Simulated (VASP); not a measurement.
# Ga2AsP (P3m1) in VASP: settings compared

Aim: see how the results for Ga2AsP move with the level of theory and the settings. Levels: LDA, PBE. Tasks: single point.

Program: VASP 6.6.1. These are calculated values, not measurements. Logs are shortened: lines on timing, memory, paths and dates and some standing lists are left out, and cuts for length are marked.

## 1. The cell of the first run

Symmetry: P3m1, No. 156, trigonal system. The conventional cell has a = 3.918 Å, b = 3.918 Å, c = 6.459 Å, α = 90.00°, β = 90.00°, γ = 120.00°. Within 3.1 Å of P (site symmetry 3m) lie 4 Ga at 2.37 to 2.39 Å. As (site symmetry 3m) has 4 Ga at 2.42 to 2.46 Å within 3.2 Å. Ga (site symmetry 3m) has 1 P at 2.37 Å and 3 As at 2.42 Å within 3.1 Å. Ga (site symmetry 3m) has 3 P at 2.39 Å and 1 As at 2.46 Å within 3.2 Å.

## 2. Single point, LDA

INCAR

```
ALGO = Normal ; EDIFF = 1E-6
ENCUT = 500 ; GGA_COMPAT = F
ISIF = 2 ; ISMEAR = 0
LASPH = T ; LCHARG = F
LREAL = F ; LWAVE = F
NBANDS = 26 ; NELM = 120
PREC = Accurate ; SIGMA = 0.01
```

KPOINTS

```
k-points
0
Gamma
  6 6 4
```

POSCAR

```
Ga2AsP
1.0
    3.9183897704      0.0000000000      0.0000000000
   -1.9591948852      3.3934250831      0.0000000000
    0.0000000000      0.0000000000      6.4588142234
P As Ga
1 1 2
Direct
    0.6666666667      0.3333333333     -0.0001326267
    0.3333333333      0.6666666667      0.4988408442
    0.6666666667      0.3333333333      0.6329185593
    0.3333333333      0.6666666667      0.1183732232
```

Potentials or basis: VASP PAW LDA potentials, release 64 (P, As, Ga_d).

Command:

```
> cat potpaw_LDA.64/P/POTCAR potpaw_LDA.64/As/POTCAR potpaw_LDA.64/Ga_d/POTCAR > POTCAR
> mpirun -np 1 vasp_std > vasp.out
```

OUTCAR:

```text
EDIFF = 1E-6
   ENCUT = 500
   ISIF = 2
   ISMEAR = 0
   LASPH = T
   LREAL = F
   NELM = 120
   PREC = Accurate

 ion  position               nearest neighbor table
   1  0.667  0.333  1.000-   3 2.37   4 2.39   4 2.39   4 2.39
   2  0.333  0.667  0.499-   3 2.42   3 2.42   3 2.42   4 2.46
   3  0.667  0.333  0.633-   1 2.37   2 2.42   2 2.42   2 2.42
   4  0.333  0.667  0.118-   1 2.39   1 2.39   1 2.39   2 2.46

  LATTYP: Found a hexagonal cell.
 ALAT       =     3.9183897704
 C/A-ratio  =     1.6483337804

  Lattice vectors:

 A1 = (   3.9183897704,   0.0000000000,   0.0000000000)
 A2 = (  -1.9591948852,   3.3934250831,   0.0000000000)
 A3 = (   0.0000000000,   0.0000000000,   6.4588142234)

Analysis of symmetry for initial positions (statically):
=====================================================================
 Subroutine PRICEL returns:
 Original cell was already a primitive cell.

 Routine SETGRP: Setting up the symmetry group for a
 hexagonal supercell.

 Subroutine GETGRP returns: Found  6 space group operations
 (whereof  6 operations were pure point group operations)
 out of a pool of 24 trial point group operations.

The static configuration has the point symmetry C_3v.

Analysis of symmetry for dynamics (positions and initial velocities):
=====================================================================
 Subroutine PRICEL returns:
 Original cell was already a primitive cell.

 Routine SETGRP: Setting up the symmetry group for a
 hexagonal supercell.

 Subroutine GETGRP returns: Found  6 space group operations
 (whereof  6 operations were pure point group operations)
 out of a pool of 24 trial point group operations.

The dynamic configuration has the point symmetry C_3v.

 Subroutine INISYM returns: Found  6 space group operations
 (whereof  6 operations are pure point group operations),
 and found     1 'primitive' translations

----------------------------------------------------------------------------------------

                                     Primitive cell

  volume of cell :      85.8813

  direct lattice vectors                    reciprocal lattice vectors
     3.918389770  0.000000000  0.000000000     0.255206873  0.147343757  0.000000000
    -1.959194885  3.393425083  0.000000000     0.000000000  0.294687514  0.000000000
     0.000000000  0.000000000  6.458814223     0.000000000  0.000000000  0.154827181

  length of vectors
     3.918389770  3.918389770  6.458814223     0.294687514  0.294687514  0.154827181

  position of ions in fractional coordinates (direct lattice)
     0.666666667  0.333333333  0.999867373
     0.333333333  0.666666667  0.498840844
     0.666666667  0.333333333  0.632918559
     0.333333333  0.666666667  0.118373223

  ion indices of the primitive-cell ions
   primitive index   ion index
                 1           1
                 2           2
                 3           3
                 4           4

----------------------------------------------------------------------------------------

 KPOINTS: k-points

Automatic generation of k-mesh.
 Grid dimensions read from file:
 generate k-points for:    6    6    4

 Generating k-lattice:

  Cartesian coordinates                     Fractional coordinates (reciprocal lattice)
     0.042534479  0.024557293  0.000000000     0.166666667  0.000000000  0.000000000
     0.000000000  0.049114586  0.000000000     0.000000000  0.166666667  0.000000000
     0.000000000  0.000000000  0.038706795     0.000000000  0.000000000  0.250000000

  Length of vectors
     0.049114586  0.049114586  0.038706795

  Shift w.r.t. Gamma in fractional coordinates (k-lattice)
     0.000000000  0.000000000  0.000000000

 Subroutine IBZKPT returns following result:
 ===========================================

 Found     24 irreducible k-points:

 Following reciprocal coordinates:
            Coordinates               Weight
  0.000000  0.000000  0.000000      1.000000
  0.166667  0.000000  0.000000      6.000000
  0.333333  0.000000  0.000000      6.000000
  0.500000 -0.000000  0.000000      3.000000
  0.166667  0.166667  0.000000      6.000000
  0.333333  0.166667  0.000000     12.000000
[... 16 lines left out ...]
  0.333333  0.166667  0.500000     12.000000
  0.333333  0.333333  0.500000      2.000000
   k-points           NKPTS =     24   k-points in BZ     NKDIM =     24   number of bands    NBANDS=     26
   number of dos      NEDOS =    301   number of ions     NIONS =      4
   total plane-waves  NPLWV =  43200
   dimension x,y,z NGX =    30 NGY =   30 NGZ =   48
   dimension x,y,z NGXF=    60 NGYF=   60 NGZF=   96
   ions per type =               1   1   2
   NGX,Y,Z   is equivalent  to a cutoff of  12.73, 12.73, 12.35 a.u.
   NGXF,Y,Z  is equivalent  to a cutoff of  25.46, 25.46, 24.71 a.u.
 SYSTEM =  unknown system
   PREC   = accura    normal or accurate (medium, high low for compatibility)
   ISTART =      0    job   : 0-new  1-cont  2-samecut
   ICHARG =      2    charge: 1-file 2-atom 10-const
   ISPIN  =      1    spin polarized calculation?
   LNONCOLLINEAR =      F non collinear calculations
   LSORBIT =      F    spin-orbit coupling
   LASPH  =      T    aspherical Exc in radial PAW
   ENCUT  =  500.0 eV  36.75 Ry    6.06 a.u.   7.14  7.14 11.78*2*pi/ulx,y,z
   NELM   =    120;   NELMIN=  2; NELMDL= -5     # of ELM steps
   EDIFF  = 0.1E-05   stopping-criterion for ELM
   LREAL  =      F    real-space projection
[... 7 lines left out ...]
   TEBEG  =    0.0;   TEEND  =   0.0 temperature during run
   PSTRESS=    0.0 pullay stress
   NELECT =      36.0000    total number of electrons
   NUPDOWN=      -1.0000    fix difference up-down
   EMIN   =  10.00;   EMAX   =-10.00  energy-range for DOS
   EFERMI =   0.00;   METHOD = LEGACY
   ISMEAR =     0;   SIGMA  =   0.01  broadening in eV -4-tet -1-fermi 0-gaus
   EFERMI_NEDOS =   21; number of points for ismear=-14 and -15
   IALGO  =     38    algorithm
   IMIX   =      4    mixing-type and parameters
     AMIX     =   0.40;   BMIX     =  1.00
     AMIX_MAG =   1.60;   BMIX_MAG =  1.00
  volume/ion in A,a.u.               =      21.47       144.89
  Fermi-wavevector in a.u.,A,eV,Ry     =   1.225207  2.315305 20.424140  1.501132
  Thomas-Fermi vector in A             =   2.360253
   LORBIT       =      0    0 simple, 1 ext, 2 COOP (PROOUT), +10 PAW based schemes
   GGA     = CA    functional components
   LHFCALC =     F    Hartree Fock is set to
   AEXX    =    0.0000 exact exchange contribution
   IVDW    =     0    specifies the selected vdW correction
   LEPSILON=     F    determine dielectric tensor
   LRPA    =     F    only Hartree local field effects (RPA)
 non-spin polarized calculation
 Gauss-broadening in eV      SIGMA  =   0.01
  energy-cutoff  :      500.00
  volume of cell :       85.88
 maximum number of plane-waves:      2208
 NGX is ok and might be reduce to    30
   NGX = 15   NGY = 15   NGZ = 23

 number of electron      36.0000020 magnetization

 Free energy of the ion-electron system (eV)
  ---------------------------------------------------
  ext. energy  EPLUGINS =         0.00000000
  ---------------------------------------------------
  free energy    TOTEN  =       -19.97337253 eV

  energy without entropy =      -19.97337253  energy(sigma->0) =      -19.97337253

 E-fermi :   4.3344     XC(G=0): -10.0164

 val. band max:        4.2872871517   @ k =   0.0000   0.0000   0.0000
 cond. band min:       5.0312013183   @ k =   0.0000   0.0000   0.0000
 fundamental gap:      0.7439141666
 Fermi energy:         4.3344102928

 k-point     1 :       0.0000    0.0000    0.0000
  band No.  band energies     occupation
      1     -10.8381      2.00000
      2     -10.7787      2.00000
      3     -10.7787      2.00000
      4     -10.7079      2.00000
      5     -10.7079      2.00000
      6     -10.6778      2.00000
[... 18 lines left out ...]
     25       9.6202      0.00000
     26      11.7145      0.00000

 k-point     2 :       0.1667    0.0000    0.0000
  band No.  band energies     occupation
      1     -10.8404      2.00000
      2     -10.7878      2.00000
      3     -10.7712      2.00000
      4     -10.7118      2.00000
      5     -10.7065      2.00000
      6     -10.6779      2.00000
[... 18 lines left out ...]
     25      10.5922      0.00000
     26      10.6489      0.00000

 k-point     3 :       0.3333    0.0000    0.0000
  band No.  band energies     occupation
      1     -10.8528      2.00000
      2     -10.8008      2.00000
      3     -10.7589      2.00000
      4     -10.7187      2.00000
      5     -10.7010      2.00000
      6     -10.6907      2.00000
[... 18 lines left out ...]
     25      11.4738      0.00000
     26      12.4015      0.00000

 k-point     4 :       0.5000   -0.0000    0.0000
  band No.  band energies     occupation
      1     -10.8615      2.00000
      2     -10.8069      2.00000
      3     -10.7545      2.00000
      4     -10.7221      2.00000
      5     -10.6964      2.00000
      6     -10.6959      2.00000
[... 18 lines left out ...]
     25      12.1131      0.00000
     26      13.2005      0.00000
[... 496 lines left out ...]
      1     -10.8421      2.00000
      2     -10.7973      2.00000
      3     -10.7619      2.00000
      4     -10.7191      2.00000
      5     -10.7048      2.00000
      6     -10.6870      2.00000
[... 18 lines left out ...]
     25      10.4994      0.00000
     26      10.7770      0.00000

 k-point    23 :       0.3333    0.1667    0.5000
  band No.  band energies     occupation
      1     -10.8532      2.00000
      2     -10.8043      2.00000
      3     -10.7561      2.00000
      4     -10.7208      2.00000
      5     -10.7021      2.00000
      6     -10.6927      2.00000
[... 18 lines left out ...]
     25      11.3026      0.00000
     26      12.0526      0.00000

 k-point    24 :       0.3333    0.3333    0.5000
  band No.  band energies     occupation
      1     -10.8520      2.00000
      2     -10.8070      2.00000
      3     -10.7572      2.00000
      4     -10.7132      2.00000
      5     -10.7073      2.00000
      6     -10.6930      2.00000
[... 18 lines left out ...]
     25      11.7859      0.00000
     26      11.8216      0.00000

------------------------ aborting loop because EDIFF is reached ----------------------------------------

  FORCE on cell =-STRESS in cart. coord.  units (eV):
  Direction    XX          YY          ZZ          XY          YZ          ZX
  --------------------------------------------------------------------------------------
  -------------------------------------------------------------------------------------
  Total       -1.2662885     -1.2662885     -1.3064260     -0.0000000      0.0000000      0.0000000
  in kB      -23.6235165    -23.6235165    -24.3723109     -0.0000000      0.0000000      0.0000000
  external PRESSURE =     -23.8731146 kB  Pullay stress =       0.0000000 kB

 VOLUME and BASIS-vectors are now :
 -----------------------------------------------------------------------------
  energy-cutoff  :      500.00
  volume of cell :       85.88
      direct lattice vectors                 reciprocal lattice vectors
     3.918389770  0.000000000  0.000000000     0.255206873  0.147343757  0.000000000
    -1.959194885  3.393425083  0.000000000     0.000000000  0.294687514  0.000000000
     0.000000000  0.000000000  6.458814223     0.000000000  0.000000000  0.154827181

 POSITION                                       TOTAL-FORCE (eV/Angst)
 -----------------------------------------------------------------------------------
      1.95919      1.13114      6.45796        -0.000000     -0.000000      0.002107
     -0.00000      2.26228      3.22192        -0.000000      0.000000      0.013260
      1.95919      1.13114      4.08790         0.000000     -0.000000      0.008845
     -0.00000      2.26228      0.76455        -0.000000     -0.000000     -0.024212
 -----------------------------------------------------------------------------------
    total drift:                                0.000000     -0.000000     -0.000358

  FREE ENERGIE OF THE ION-ELECTRON SYSTEM (eV)
  ---------------------------------------------------
  free  energy   TOTEN  =       -19.9733725321 eV

  energy  without entropy=      -19.9733725321  energy(sigma->0) =      -19.97337253
```

Wall time 54 s (1 thread of Intel Xeon 8481C, shared host); peak memory 0.19 GiB.

Results:

- Free energy: -19.9734 eV
- Pressure: -2.4 GPa
- Largest force: 0.024 eV/Å
- Band gap on the k mesh: 0.74 eV

Forces in eV/Å, atoms in the order of the input:
```
P    0.000  0.000  0.002
As   0.000  0.000  0.013
Ga   0.000  0.000  0.009
Ga   0.000  0.000 -0.024
```

Levels at points of the mesh, in eV from the valence-band top:
```
           k point  band 15  band 16  band 17  band 18  band 19  band 20  band 21  band 22
(0.00, 0.00, 0.00)    -1.41    -0.28     0.00     0.00     0.74     0.91     3.37     3.37
(0.50, 0.00, 0.00)    -4.29    -2.87    -2.57    -1.26     1.18     2.40     3.60     4.43
(0.00, 0.00, 0.50)    -1.10    -1.10    -0.48    -0.48     1.32     1.80     3.96     3.96
(0.50, 0.00, 0.50)    -2.43    -2.42    -2.17    -1.97     1.14     1.36     2.64     2.99
```

Caveat: semilocal functionals underestimate gaps, and a narrow one can read as zero. A k mesh can miss the band edges.

## 3. Single point, PBE

INCAR

```
PREC = Accurate ; ENCUT = 500
EDIFF = 1E-6 ; ISMEAR = 1
SIGMA = 0.2 ; LREAL = F
LASPH = T ; NELM = 120
ALGO = Normal ; ISIF = 2
LWAVE = F ; LCHARG = F
GGA = PE ; NBANDS = 26
GGA_COMPAT = F
```

KPOINTS

```
Automatic mesh
0
Gamma
  6 6 4
```

POSCAR is that of step 2.

Potentials or basis: VASP PAW PBE potentials, release 64 (P, As, Ga_d).

Command:

```
> cat potpaw_PBE.64/P/POTCAR potpaw_PBE.64/As/POTCAR potpaw_PBE.64/Ga_d/POTCAR > POTCAR
> mpirun -np 1 vasp_std > vasp.out
```

Wall time 39 s (1 thread of Intel Xeon 8481C, shared host); peak memory 0.22 GiB.

The run converged. Its results:

```yaml
Free_energy: -17.2701 eV
Pressure: 2.7 GPa
Largest_force: 0.068 eV/Å
Band_gap_on_the_k_mesh: 0.88 eV
```

Forces on the atoms (eV/Å):
```
P    0.000  0.000  0.014
As   0.000  0.000 -0.026
Ga   0.000  0.000  0.068
Ga   0.000  0.000 -0.056
```

Levels at points of the mesh, in eV from the valence-band top:
| k point | band 15 | band 16 | band 17 | band 18 | band 19 | band 20 | band 21 | band 22 |
| --- | --- | --- | --- | --- | --- | --- | --- | --- |
| (0.00, 0.00, 0.00) | -1.41 | -0.29 | 0.00 | 0.00 | 0.88 | 1.09 | 3.44 | 3.44 |
| (0.50, 0.00, 0.00) | -4.25 | -2.86 | -2.54 | -1.26 | 1.31 | 2.51 | 3.71 | 4.49 |
| (0.00, 0.00, 0.50) | -1.11 | -1.11 | -0.47 | -0.47 | 1.45 | 1.94 | 4.03 | 4.03 |
| (0.50, 0.00, 0.50) | -2.42 | -2.42 | -2.15 | -1.95 | 1.27 | 1.49 | 2.73 | 3.07 |

A k mesh can miss the band edges.

## 4. Single point, PBE

INCAR

```
PREC = Accurate ; ENCUT = 500
EDIFF = 1E-6 ; ISMEAR = 0
SIGMA = 0.01 ; LREAL = False
LASPH = True ; NELM = 120
ALGO = Normal ; ISIF = 2
LWAVE = False ; LCHARG = False
GGA = PE ; NBANDS = 26
ISYM = 0 ; GGA_COMPAT = False
```

KPOINTS

```
regular mesh
0
Gamma
  6 6 4
```

POSCAR is that of step 3.

Command:

```
> cat potpaw_PBE.64/P/POTCAR potpaw_PBE.64/As/POTCAR potpaw_PBE.64/Ga_d/POTCAR > POTCAR
> mpirun -np 1 vasp_std > vasp.out
```

It took 2.2 min on 1 thread of Intel Xeon 8481C, shared host; peak memory 0.3 GiB.

The run converged. Its results:

- Free energy: -17.2703 eV
- Pressure: 2.7 GPa
- Largest force: 0.068 eV/Å
- Band gap on the k mesh: 0.88 eV

Forces in eV/Å, atoms in the order of the input:
```
P    0.000  0.000  0.014
As   0.000  0.000 -0.026
Ga   0.000  0.000  0.068
Ga   0.000  0.000 -0.056
```

Levels at points of the mesh, in eV from the valence-band top:
```csv
k point,band 14,band 15,band 16,band 17,band 18,band 19,band 20,band 21,band 22,band 23
"(0.00, 0.00, 0.00)",-1.41,-1.41,-0.29,0.00,0.00,0.88,1.09,3.44,3.44,3.89
"(0.50, 0.00, 0.00)",-5.84,-4.25,-2.86,-2.54,-1.26,1.31,2.51,3.71,4.49,5.62
"(0.00, 0.50, 0.00)",-5.84,-4.25,-2.86,-2.54,-1.26,1.31,2.51,3.71,4.49,5.62
"(0.50, 0.50, 0.00)",-5.84,-4.25,-2.86,-2.54,-1.26,1.31,2.51,3.71,4.49,5.62
"(0.00, 0.00, 0.50)",-4.10,-1.11,-1.11,-0.47,-0.47,1.45,1.94,4.03,4.03,4.51
"(0.50, 0.00, 0.50)",-6.73,-2.42,-2.42,-2.15,-1.95,1.27,1.49,2.73,3.07,6.61
"(0.00, 0.50, 0.50)",-6.73,-2.42,-2.42,-2.15,-1.95,1.27,1.49,2.73,3.07,6.61
"(0.50, 0.50, 0.50)",-6.73,-2.42,-2.42,-2.15,-1.95,1.27,1.49,2.73,3.07,6.61
```

## 5. Overview

```csv
level,potentials or basis,smearing,gap on the mesh (eV),pressure (GPa),largest force (eV/Å)
LDA,"VASP PAW LDA potentials, release 64 (P, As, Ga_d)",gaussian 0.01 eV,0.74,-2.4,0.02
PBE,"VASP PAW PBE potentials, release 64 (P, As, Ga_d)",methfessel-paxton 0.2 eV,0.88,2.7,0.07
PBE,"VASP PAW PBE potentials, release 64 (P, As, Ga_d)",gaussian 0.01 eV,0.88,2.7,0.07
```

Alike in all rows: task single point; no spin polarisation; cell as given; k mesh 6 × 6 × 4; cutoff (eV) 500.

Caveats: semilocal functionals underestimate gaps, and a narrow one can read as zero (at least some runs).

Total energies depend on the potentials used, so only differences within one code and one set of settings carry meaning.
